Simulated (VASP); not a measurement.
Here is a VASP 6.6.1 calculation.

The input INCAR:

```
SYSTEM = CdTe
PREC = Accurate ; ENCUT = 500
EDIFF = 1E-6 ; ISMEAR = 0
SIGMA = 0.05 ; LREAL = .FALSE.
LASPH = .TRUE. ; NELM = 120
ALGO = Normal ; ISIF = 2
LWAVE = .FALSE. ; LCHARG = .FALSE.
GGA = PE ; NBANDS = 36
GGA_COMPAT = .FALSE.
```

The input KPOINTS:

```
regular mesh
0
G
  8 8 3
  0 0 0
```

The input POSCAR:

```
CdTe
1.0
    3.3086866844     -3.3086866844      0.0000000000
    3.3086866844      0.0000000000     -3.3086866844
    6.7617109361      6.7617109361      6.7617109361
Cd Te
3 3
Direct
    0.6666666667      0.6666666667      0.1223643332
    0.0000000000      0.0000000000      0.7748001276
    0.3333333333      0.3333333333      0.4485822304
    0.6666666667      0.6666666667      0.8563546019
    1.0000000000      1.0000000000      0.5301367047
    0.3333333333      0.3333333333      0.2039188075
```

Potentials or basis: VASP PAW PBE potentials, release 64 (Cd, Te).

Launch:

```bash
$ cat potpaw_PBE.64/Cd/POTCAR potpaw_PBE.64/Te/POTCAR > POTCAR
$ mpirun -np 1 vasp_std > vasp.out
```

Problem. What does it give for the pressure?

Solution. -0.4 GPa.

Problem. What does it give for the band gap on the k mesh?

Solution. 0.48 eV.

Problem. Estimate the largest force.

Solution. 0.538 eV/Å.

Stress tensor (GPa, compression positive):
```
-0.42 -0.36 -0.36
-0.36 -0.42 -0.36
-0.36 -0.36 -0.42
```

Caveat: spin-orbit coupling is left out, which moves the levels of the heavy elements.

The PBE single point behind this (6 atoms in its input) needed 4.4 min of wall time on one MPI rank of Intel Xeon 6975P-C. The host was shared with other jobs, which can slow a run.
